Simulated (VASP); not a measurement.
MgS: single point with PBEsol

The system is MgS.

```xyz
4
Lattice="4.1190 0.0000 0.0000 0.0000 5.8251 0.0000 0.0000 0.0000 3.8927" Properties=species:S:1:pos:R:3 pbc="T T T"
Mg    0.0000    0.0278    0.0000
Mg    2.0595    2.9404    1.9464
S     2.0595    1.4285    0.0000
S     0.0000    4.3410    1.9464
```

| Property | Result |
| --- | --- |
| Program | VASP 6.6.1 |
| Task | single point |
| Functional | PBEsol |
| Potentials or basis | VASP PAW PBE potentials, release 64 (Mg, S) |
| Cutoff | 600 eV |
| k mesh | 6 × 4 × 6 |
| Occupations | gaussian, width 0.02 eV |
| Spin | no spin polarisation |
| Dipole correction | no |
| Further INCAR settings | ALGO = Normal; EDIFF = 1e-06; NBANDS = 16 |

The pressure is -2.0 GPa and the band gap on the k mesh is 2.92 eV.

Stress tensor (GPa, compression positive):
```
-3.44  0.00  0.00
 0.00 -2.52  0.00
 0.00  0.00 -0.05
```

Levels at points of the mesh, in eV from the valence-band top:
```tsv
k point	band 6	band 7	band 8	band 9	band 10	band 11
(0.00, 0.00, 0.00)	-0.33	-0.26	0.00	2.92	3.51	5.50
(0.50, 0.00, 0.00)	-1.68	-0.30	-0.30	6.29	6.29	6.37
(0.00, 0.50, 0.00)	-0.90	-0.48	-0.48	4.63	4.63	6.29
(0.50, 0.50, 0.00)	-0.58	-0.28	-0.28	4.76	4.76	7.20
(0.00, 0.00, 0.50)	-1.58	-0.61	-0.61	5.89	5.89	6.32
(0.50, 0.00, 0.50)	-1.26	-1.25	-1.25	3.50	3.50	5.24
(0.00, 0.50, 0.50)	-0.61	-0.60	-0.60	4.57	4.57	7.13
(0.50, 0.50, 0.50)	-1.99	-1.51	-1.51	5.04	5.04	7.38
```

Wall time 73 s on 1 thread of Intel Xeon 8481C, with other jobs on the host, peak memory 0.27 GiB.

Caveat: the PAW data sets were made with another functional, which shifts forces and pressure a little.
